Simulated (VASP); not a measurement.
Here is a VASP 6.6.1 calculation.

Contents of INCAR:

```
SYSTEM = Zr2Si4GePd
PREC = Accurate ; ENCUT = 500
EDIFF = 1E-6 ; ISMEAR = 0
SIGMA = 0.1 ; LREAL = .FALSE.
LASPH = .TRUE. ; NELM = 120
ALGO = Normal ; ISIF = 2
LWAVE = .FALSE. ; LCHARG = .TRUE.
GGA = PE ; LELF = .TRUE.
LVHAR = .TRUE. ; NBANDS = 42
GGA_COMPAT = .FALSE.
```

Contents of KPOINTS:

```
Automatic mesh
0
G
  4 4 2
  0 0 0
```

Contents of POSCAR:

```
Zr2Si4GePd
1.0
    3.8925225567      0.0000000000      0.0000000000
    0.0000000000      3.8925225567      0.0000000000
    0.0000000000      0.0000000000      8.7569687475
Zr Si Ge Pd
2 4 1 1
Direct
    0.5000000000      0.5000000000      0.5000000000
    0.0000000000      0.0000000000      0.0000000000
    0.0000000000      0.5000000000      0.7610414255
    0.5000000000      0.0000000000      0.7610414255
    0.0000000000      0.5000000000      0.2389585745
    0.5000000000      0.0000000000      0.2389585745
    0.0000000000      0.0000000000      0.5000000000
    0.5000000000      0.5000000000      0.0000000000
```

Potentials or basis: VASP PAW PBE potentials, release 64 (Zr_sv, Si, Ge_d, Pd).

Command:

```console
$ cat potpaw_PBE.64/Zr_sv/POTCAR potpaw_PBE.64/Si/POTCAR potpaw_PBE.64/Ge_d/POTCAR potpaw_PBE.64/Pd/POTCAR > POTCAR
$ mpirun -np 1 vasp_std > vasp.out
```

Q: Estimate the band gap on the k mesh.

A: Zero (bands 32 and 33 overlap by 1.13 eV).

Q: Estimate the pressure.

A: 0.2 GPa.

Forces on the atoms (eV/Å):
```
Zr   0.000  0.000  0.000
Zr   0.000  0.000  0.000
Si   0.000  0.000 -0.036
Si   0.000  0.000 -0.036
Si   0.000  0.000  0.036
Si   0.000  0.000  0.036
Ge   0.000  0.000  0.000
Pd   0.000  0.000  0.000
```

Caveat: the k points lie up to 0.40 Å⁻¹ apart, too coarse for converged energies and pressures of a metal.

The PBE single point behind this (8 atoms in its input) took 43 s of wall time on one MPI rank of Intel Xeon 8481C. The host was shared with other jobs, which can slow a run.
